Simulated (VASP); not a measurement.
# K (P6/mmm) in VASP: further runs, part 2 of 2

VASP 6.6.1.

## Step 3: Single point, r2SCAN

This run uses another cell than the first one, of 76.84 Å³/atom.

POSCAR reads:

```
K
1.0
    7.6509189710      0.0000000000      0.0000000000
   -3.8254594855      6.6258901912      0.0000000000
    0.0000000000      0.0000000000      4.5474269295
K
3
Direct
    1.0000000000      1.0000000000      1.0000000000
    0.3333333333      0.6666666667      0.5000000000
    0.6666666667      0.3333333333      0.5000000000
```

INCAR.step1 reads:

```
SYSTEM = K
ALGO = Normal
EDIFF = 1E-5
ENCUT = 550
GGA = PE
GGA_COMPAT = .FALSE.
ISMEAR = -1
LASPH = .TRUE.
LCHARG = .FALSE.
LREAL = .FALSE.
LWAVE = .TRUE.
NBANDS = 20
NELM = 120
PREC = Accurate
SIGMA = 0.1
```

INCAR.step2 reads:

```
SYSTEM = K
ALGO = Normal
EDIFF = 1E-6
ENCUT = 550
GGA_COMPAT = .FALSE.
ISIF = 2
ISMEAR = -1
ISTART = 1
LASPH = .TRUE.
LCHARG = .TRUE.
LELF = .TRUE.
LMIXTAU = .TRUE.
LREAL = .FALSE.
LVHAR = .TRUE.
LWAVE = .FALSE.
METAGGA = R2SCAN
NBANDS = 20
NELM = 120
PREC = Accurate
SIGMA = 0.1
```

KPOINTS reads:

```
k-points
0
G
  7 7 9
  0 0 0
```

Potentials or basis: VASP PAW PBE potentials, release 64 (K_sv).

On the command line:

```sh
cat potpaw_PBE.64/K_sv/POTCAR > POTCAR
cp INCAR.step1 INCAR
mpirun -np 1 vasp_std > vasp.out
cp INCAR.step2 INCAR
mpirun -np 1 vasp_std > vasp.out
```

Run time: 6 min. Hardware: 1 thread of Intel Xeon 6975P-C (Granite Rapids), shared host; peak memory 0.44 GiB.

The run converged. Its results:

| Item | Value |
| --- | --- |
| Free energy | -18.0470 eV |
| Pressure | 0.0 GPa |
| Band gap on the k mesh | zero (an odd number of electrons rules out a gap without spin polarisation) |

Levels at points of the mesh, in eV from the Fermi level:
```tsv
k point	band 10	band 11	band 12	band 13	band 14	band 15	band 16	band 17
(0.00, 0.00, 0.00)	-16.32	-16.32	-16.31	-2.24	1.14	1.14	1.16	1.16
```

Caveat: the PAW data sets were made with another functional, which shifts forces and pressure a little.

## Step 4: Relaxation of cell and atoms, r2SCAN

This run uses another cell than the first one, of 71.32 Å³/atom.

POSCAR reads:

```
K
1.0
    7.3867433931      0.0000000000      0.0000000000
   -3.6933716966      6.3971074297      0.0000000000
    0.0000000000      0.0000000000      4.5280737000
K
3
Direct
    0.0000000000      0.0000000000      0.0000000000
    0.3333333333      0.6666666667      0.5000000000
    0.6666666667      0.3333333333      0.5000000000
```

INCAR.step1 reads:

```
SYSTEM = K
ALGO = Normal
EDIFF = 1E-5
EDIFFG = -0.005
ENCUT = 550
GGA = PE
GGA_COMPAT = .FALSE.
IBRION = 2
ISIF = 3
ISMEAR = -1
LASPH = .TRUE.
LCHARG = .FALSE.
LREAL = .FALSE.
LWAVE = .TRUE.
NELM = 120
NELMIN = 4
NSW = 100
PREC = Accurate
SIGMA = 0.1
```

INCAR.step2 reads:

```
SYSTEM = K
ALGO = Normal
EDIFF = 1E-7
EDIFFG = -0.01
ENCUT = 550
GGA_COMPAT = .FALSE.
IBRION = 2
ISIF = 3
ISMEAR = -1
ISTART = 1
LASPH = .TRUE.
LCHARG = .FALSE.
LMIXTAU = .TRUE.
LREAL = .FALSE.
LWAVE = .FALSE.
METAGGA = R2SCAN
NELM = 120
NELMIN = 4
NSW = 80
PREC = Accurate
SIGMA = 0.1
```

KPOINTS reads:

```
k-points
0
G
  5 5 7
  0 0 0
```

On the command line:

```sh
cat potpaw_PBE.64/K_sv/POTCAR > POTCAR
cp INCAR.step1 INCAR
mpirun -np 1 vasp_std > vasp.out
cp INCAR.step2 INCAR
mpirun -np 1 vasp_std > vasp.out
```

Wall time 19 min (1 thread of Intel Xeon 6975P-C (Granite Rapids), shared host); peak memory 0.41 GiB.

The run converged. Its results:

| Item | Value |
| --- | --- |
| Free energy | -18.0486 eV |
| Relaxed volume | 76.48 Å³/atom |
| Relaxed cell | a = 7.640 Å, b = 7.640 Å, c = 4.538 Å, α = 90.00°, β = 90.00°, γ = 120.00° |
| Space group after relaxing (to 0.1 Å) | P6/mmm (No. 191) |
| Energy gained by relaxing | 5.4 meV/atom |
| Ionic steps | 6 |
| Pressure after relaxing | 0.0 GPa |
| Band gap on the k mesh | zero (an odd number of electrons rules out a gap without spin polarisation) |

Step by step:
```csv
step,energy change (eV),largest force (eV/Å),pressure (GPa),volume (Å³)
1,0.0000,0.0000,0.28,213.97
2,-0.0069,0.0000,0.20,217.84
3,-0.0160,0.0000,0.00,229.52
4,-0.0160,0.0000,-0.01,230.33
5,-0.0162,0.0000,-0.01,230.08
6,-0.0163,0.0000,0.00,229.43
```

Final structure:
```xyz
3
Lattice="7.6404 0.0000 0.0000 -3.8202 6.6168 0.0000 0.0000 0.0000 4.5383" Properties=species:S:1:pos:R:3 pbc="T T T"
K     7.6404    0.0000    0.0000
K     0.0000    4.4112    2.2692
K     3.8202    2.2056    2.2692
```

Levels at points of the mesh, in eV from the Fermi level:
```csv
k point,band 9,band 10,band 11,band 12,band 13,band 14,band 15,band 16,band 17
"(0.00, 0.00, 0.00)",-16.38,-16.29,-16.29,-16.28,-2.22,1.17,1.17,1.19,1.19
```

Caveat: the PAW data sets were made with another functional, which shifts forces and pressure a little.

## Step 5: Single point, r2SCAN

This run uses another cell than the first one, of 76.84 Å³/atom.

POSCAR reads:

```
K
1.0
    7.6509189710      0.0000000000      0.0000000000
   -3.8254594855      6.6258901912      0.0000000000
    0.0000000000      0.0000000000      4.5474269295
K
3
Direct
    1.0000000000      1.0000000000      1.0000000000
    0.3333333333      0.6666666667      0.5000000000
    0.6666666667      0.3333333333      0.5000000000
```

INCAR.step1 reads:

```
PREC = Accurate ; ENCUT = 550
ISMEAR = -1 ; SIGMA = 0.1
LREAL = False ; LASPH = True
NELM = 120 ; NBANDS = 20
GGA = PE ; ALGO = Normal
EDIFF = 1E-5 ; LWAVE = True
LCHARG = False ; GGA_COMPAT = False
```

INCAR.step2 reads:

```
PREC = Accurate ; ENCUT = 550
EDIFF = 1E-6 ; ISMEAR = -1
SIGMA = 0.1 ; LREAL = False
LASPH = True ; NELM = 120
ALGO = Normal ; ISIF = 2
LWAVE = False ; LCHARG = False
METAGGA = R2SCAN ; LMIXTAU = True
NBANDS = 20 ; ISTART = 1
GGA_COMPAT = False
```

KPOINTS reads:

```
regular mesh
0
Gamma
  5 5 7
```

On the command line:

```sh
cat potpaw_PBE.64/K_sv/POTCAR > POTCAR
cp INCAR.step1 INCAR
mpirun -np 1 vasp_std > vasp.out
cp INCAR.step2 INCAR
mpirun -np 1 vasp_std > vasp.out
```

Wall time 5.4 min (1 thread of Oxide Virtual Turin-like, shared host); peak memory 0.36 GiB.

It converged, with:

| Property | Result |
| --- | --- |
| Free energy | -18.0513 eV |
| Pressure | 0.0 GPa |
| Band gap on the k mesh | zero (an odd number of electrons rules out a gap without spin polarisation) |

Levels at points of the mesh, in eV from the Fermi level:
| k point | band 10 | band 11 | band 12 | band 13 | band 14 | band 15 | band 16 | band 17 |
| --- | --- | --- | --- | --- | --- | --- | --- | --- |
| (0.00, 0.00, 0.00) | -16.30 | -16.30 | -16.29 | -2.22 | 1.17 | 1.17 | 1.19 | 1.19 |

Caveat: the PAW data sets were made with another functional, which shifts forces and pressure a little.

## Step 6: Single point, r2SCAN (67.62 Å³/atom)

This run uses another cell than the first one, of 67.62 Å³/atom.

POSCAR reads:

```
K
1.0
    7.3317530165      0.0000000000      0.0000000000
   -3.6658765083      6.3494843666      0.0000000000
    0.0000000000      0.0000000000      4.3577263377
K
3
Direct
    1.0000000000      1.0000000000      1.0000000000
    0.3333333333      0.6666666667      0.5000000000
    0.6666666667      0.3333333333      0.5000000000
```

INCAR.step1 reads:

```
SYSTEM = K
  ALGO = Normal
  EDIFF = 1E-5
  ENCUT = 550
  GGA = PE
  GGA_COMPAT = .FALSE.
  ISMEAR = -1
  LASPH = .TRUE.
  LCHARG = .FALSE.
  LREAL = .FALSE.
  LWAVE = .TRUE.
  NBANDS = 20
  NELM = 120
  PREC = Accurate
  SIGMA = 0.1
```

INCAR.step2 reads:

```
SYSTEM = K
  ALGO = Normal
  EDIFF = 1E-6
  ENCUT = 550
  GGA_COMPAT = .FALSE.
  ISIF = 2
  ISMEAR = -1
  ISTART = 1
  LASPH = .TRUE.
  LCHARG = .FALSE.
  LMIXTAU = .TRUE.
  LREAL = .FALSE.
  LWAVE = .FALSE.
  METAGGA = R2SCAN
  NBANDS = 20
  NELM = 120
  PREC = Accurate
  SIGMA = 0.1
```

KPOINTS reads:

```
k-points
0
G
  6 6 8
  0 0 0
```

Potentials or basis: VASP PAW PBE potentials, release 64 (K_sv).

On the command line:

```sh
cat potpaw_PBE.64/K_sv/POTCAR > POTCAR
cp INCAR.step1 INCAR
mpirun -np 1 vasp_std > vasp.out
cp INCAR.step2 INCAR
mpirun -np 1 vasp_std > vasp.out
```

It took 12 min on 1 thread of Oxide Virtual Turin-like, shared host; peak memory 0.4 GiB.

The run converged. Its results:

* Free energy: -17.9979 eV
* Pressure: 0.5 GPa
* Band gap on the k mesh: zero (an odd number of electrons rules out a gap without spin polarisation)

Levels at points of the mesh, in eV from the Fermi level:
```csv
k point,band 9,band 10,band 11,band 12,band 13,band 14,band 15,band 16,band 17,band 18
"(0.00, 0.00, 0.00)",-16.33,-16.23,-16.23,-16.22,-2.43,1.17,1.17,1.21,1.21,1.75
"(0.50, 0.00, 0.00)",-16.34,-16.24,-16.23,-16.22,-1.33,-1.31,0.53,0.62,2.96,3.09
"(0.00, 0.00, 0.50)",-16.35,-16.29,-16.23,-16.23,-0.20,-0.19,1.86,1.86,2.02,2.02
"(0.50, 0.00, 0.50)",-16.34,-16.29,-16.23,-16.23,0.53,0.65,0.71,0.78,1.59,2.02
```

Caveat: the PAW data sets were made with another functional, which shifts forces and pressure a little.

## Step 7: Summary

| task | cell | k mesh | gap on the mesh (eV) | pressure (GPa) |
| --- | --- | --- | --- | --- |
| single point | a = 7.945, b = 7.945, c = 4.722 Å, angles 90.0, 90.0, 120.0°, 3 atoms | 6 × 6 × 8 | none | -0.3 |
| single point | a = 7.651, b = 7.651, c = 4.547 Å, angles 90.0, 90.0, 120.0°, 3 atoms | 7 × 7 × 9 | none | 0.0 |
| relaxation of cell and atoms | relaxed from a = 7.387, b = 7.387, c = 4.528 Å, angles 90.0, 90.0, 120.0°, 3 atoms | 5 × 5 × 7 | none | 0.0 |
| single point | a = 7.651, b = 7.651, c = 4.547 Å, angles 90.0, 90.0, 120.0°, 3 atoms | 5 × 5 × 7 | none | 0.0 |
| single point | a = 7.332, b = 7.332, c = 4.358 Å, angles 90.0, 90.0, 120.0°, 3 atoms | 6 × 6 × 8 | none | 0.5 |

Alike in all rows: level r2SCAN; potentials or basis VASP PAW PBE potentials, release 64 (K_sv); no spin polarisation; cutoff (eV) 550; smearing fermi-dirac 0.1 eV.

Caveats: the PAW data sets were made with another functional, which shifts forces and pressure a little.

Absolute energies hang on the potentials; compare differences alone.
